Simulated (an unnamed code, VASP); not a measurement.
# Two plane-wave programs on Nb

File POSCAR:

```
Nb
1.0
   -1.6639500000      1.6639500000      1.6639500000
    1.6639500000     -1.6639500000      1.6639500000
    1.6639500000      1.6639500000     -1.6639500000
Nb
1
Direct
    0.0000000000      0.0000000000      0.0000000000
```

Contents of INCAR.step1:

```
SYSTEM = Nb
  PREC = Accurate
  ENCUT = 550
  ISMEAR = -1
  SIGMA = 0.05
  LREAL = .False.
  LASPH = .True.
  NELM = 120
  NBANDS = 12
  GGA = PE
  ALGO = Normal
  EDIFF = 1E-5
  LWAVE = .True.
  LCHARG = .False.
  GGA_COMPAT = .False.
```

Contents of INCAR.step2:

```
SYSTEM = Nb
  PREC = Accurate
  ENCUT = 550
  EDIFF = 1E-6
  ISMEAR = -1
  SIGMA = 0.05
  LREAL = .False.
  LASPH = .True.
  NELM = 120
  ALGO = Normal
  ISIF = 2
  LWAVE = .False.
  LCHARG = .True.
  METAGGA = R2SCAN
  LMIXTAU = .True.
  LELF = .True.
  LVHAR = .True.
  NBANDS = 12
  ISTART = 1
  GGA_COMPAT = .False.
```

The input KPOINTS:

```
regular mesh
0
Gamma
  6 6 6
  0 0 0
```

The input input.yaml:

```yaml
crystal:
  lattice:
    - [-1.66395, 1.66395, 1.66395]
    - [1.66395, -1.66395, 1.66395]
    - [1.66395, 1.66395, -1.66395]
  atoms:
    - { symbol: Nb, position: [0.0, 0.0, 0.0] }
hamiltonian:
  xc: r2scan
  pseudopotentials: { kind: paw }
kpoints:
  mp_grid: { grid: [6, 6, 6] }
scf:
  occupations: { method: fermi_dirac, width: 0.05 }
  n_extra_bands: 6
output:
  forces: true
  stress: true
  eigenvalues: true
  dos: { projected: true, de: 0.05, nscf_kmesh: { grid: [9, 9, 9] } }
```

Alike in both runs: functional r2SCAN; k mesh 6 × 6 × 6; occupations fermi-dirac, width 0.05 eV; no spin polarisation.

|  | VASP | unnamed code |
| --- | --- | --- |
| version | VASP 6.6.1 | unnamed code |
| potentials or method | VASP PAW PBE potentials, release 64 (Nb_sv) | unnamed-code PAW |
| plane-wave cutoff (eV) | 550 | 500 |
| valence electrons in the cell | 13 | 13 |
| task | single point | projected density of states |

The unnamed code gave:

- gap on the k mesh at the Fermi level (eV): none
- pressure (GPa): -6.7

Problem. Which values does VASP return?

Solution. gap on the k mesh at the Fermi level (eV): none; pressure (GPa): -6.8.

VASP's potentials were made for PBE, not for r2SCAN. A gap of «none» marks a metal or a gap that the smearing closes. With one functional, cell and mesh, what is left measures potentials, basis and numerics.

The k mesh is coarse, so the values compare programs but aren't converged.

How long it took:

|  | VASP | unnamed code |
| --- | --- | --- |
| wall time | not given | 1.1 s |
| run on | 1 core | 2 threads |
| processor | Intel Xeon 8259CL | Arm Neoverse V1 |
| launch command | `mpirun -np 1 vasp_std > vasp.out` | `dft run input.yaml --threads 2 --pin off --max-ram 5632MiB --backend cpu --events-out ev --progress --plain --runs-dir out` |

Each run was timed once on a host shared with other jobs, which can slow it. A time includes anything else that the run computed. The unnamed code was a development build. These times show the scale of the cost.
